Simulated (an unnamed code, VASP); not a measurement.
Ga3As2N: VASP beside the unnamed code

Contents of INCAR:

```
PREC = Accurate
ENCUT = 600
EDIFF = 1E-6
ISMEAR = 0
SIGMA = 0.1
LREAL = False
LASPH = True
NELM = 100
ALGO = Normal
ISIF = 3
LWAVE = False
LCHARG = False
GGA = PE
IBRION = 2
NSW = 90
EDIFFG = -0.04
```

KPOINTS

```
regular mesh
0
Gamma
  6 6 6
```

POSCAR

```
Ga3As2N
1.0
   -1.8850394200      1.8850394200      7.9975449300
    1.8850394200     -1.8850394200      7.9975449300
    1.8850394200      1.8850394200     -7.9975449300
Ga As N
3 2 1
Direct
    0.8333333300      0.8333333300      0.0000000000
    0.1666666700      0.1666666700      0.0000000000
    0.5000000000      0.5000000000      0.0000000000
    0.0833333300      0.5833333300      0.5000000000
    0.4166666700      0.9166666700      0.5000000000
    0.7500000000      0.2500000000      0.5000000000
```

Input for the unnamed code:

```yaml
crystal:
  lattice:
    - [-1.88503942, 1.88503942, 7.99754493]
    - [1.88503942, -1.88503942, 7.99754493]
    - [1.88503942, 1.88503942, -7.99754493]
  atoms:
    - { symbol: Ga, position: [0.83333333, 0.83333333, 0.0] }
    - { symbol: Ga, position: [0.16666667, 0.16666667, 0.0] }
    - { symbol: Ga, position: [0.5, 0.5, 0.0] }
    - { symbol: As, position: [0.08333333, 0.58333333, 0.5] }
    - { symbol: As, position: [0.41666667, 0.91666667, 0.5] }
    - { symbol: "N", position: [0.75, 0.25, 0.5] }
basis:
  ecutwfc: 420
kpoints:
  mp_grid: { grid: [6, 6, 6] }
hamiltonian:
  xc: pbe
scf:
  occupations: { method: gaussian, width: 0.1 }
  lower_state_search: "off"
output:
  forces: true
  stress: true
  eigenvalues: true
relax:
  adjacent_minimum: "off"
  f_tol: 0.04
  max_steps: 70
  cell: { stress_tol: 0.4 }
```

Alike in both runs: task relaxation of cell and atoms; functional PBE; k mesh 6 × 6 × 6; occupations gaussian, width 0.1 eV; no spin polarisation.

|  | VASP | unnamed code |
| --- | --- | --- |
| version | VASP 6.6.1 | unnamed code |
| potentials or method | VASP PAW PBE potentials, release 64 (Ga_d, As, N) | scalar-relativistic, plane waves, PAW |
| plane-wave cutoff (eV) | 600 | 420 |
| valence electrons in the cell | 54 | 74 |

```csv
,VASP,unnamed code,unnamed code less VASP
"gap on the k mesh at the Fermi level, each at its own relaxed structure (eV)",none,none,-
relaxed volume (Å³/atom),19.12,19.11,-0.013
relaxed length of the cell vector where the two differ most in proportion (Å),8.410,8.385,-0.0244
```

A gap of «none» marks a metal or a gap that the smearing closes. VASP's potentials hold 54 valence electrons a cell and the unnamed code's 74, so a difference there can come from the potentials and not from the codes.

The k mesh is coarse, so the values compare programs but aren't converged.

How long it took:

- unnamed code: 181 s of wall time on 1 thread of an AMD EPYC (Zen 3), started by `dft run input.yaml --threads 1 --pin off --max-ram 2560MiB --backend cpu --events-out ev --progress --plain --runs-dir out`.

Each run was timed once on a host shared with other jobs, which can slow it. The unnamed code's time covers its whole relaxation, of 6 steps. The unnamed code was a development build. These times show the scale of the cost.
